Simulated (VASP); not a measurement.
Here is a VASP 6.6.1 calculation.

File INCAR:

```
PREC     = Accurate       # precision mode
ENCUT    = 520            # plane-wave cutoff, eV
EDIFF    = 1E-7           # SCF threshold, eV
ISMEAR   = -1             # smearing method
SIGMA    = 0.05           # smearing width, eV
LREAL    = False          # projectors in reciprocal space
LASPH    = True           # aspherical terms in the spheres
NELM     = 150            # most SCF steps
ALGO     = Normal         # electronic algorithm
ISIF     = 2              # what is computed and relaxed
LWAVE    = False          # write WAVECAR
LCHARG   = False          # write CHGCAR
ISPIN    = 2              # spin polarisation
MAGMOM   = 4 0            # initial moments
LORBIT   = 11             # projections on sites
LMAXMIX  = 4              # l up to which the mixer works
GGA      = PE             # functional
NBANDS   = 20             # bands
```

File KPOINTS:

```
Automatic mesh
0
Gamma
  13 13 13
```

Contents of POSCAR:

```
MnO
1.0
    0.0000000000      2.1766014517      2.3084949212
    2.1766014517      0.0000000000      2.3084949212
    2.1766014517      2.1766014517      0.0000000000
Mn O
1 1
Direct
    0.0000000000      0.0000000000      0.0000000000
    0.5000000000      0.5000000000      0.5000000000
```

Potentials or basis: VASP PAW PBE potentials, release 64 (Mn_pv, O).

Command:

```sh
$ cat potpaw_PBE.64/Mn_pv/POTCAR potpaw_PBE.64/O/POTCAR > POTCAR
$ mpirun -np 1 vasp_std > vasp.out
```

(1) Estimate the net moment.

(2) Predict the pressure.

(3) Predict the site moments.

Results:

(1) 4.73 μB per cell.

(2) 0.7 GPa.

(3) Mn +4.30; O +0.20 μB.

Caveat: a cell with one magnetic atom can't hold antiferromagnetic order, which such compounds often take.

The PBE single point behind this (2 atoms in its input) took 2.7 min of wall time on one MPI rank of Intel Xeon Platinum 8375C (Ice Lake). The host was shared, so the time is rough.
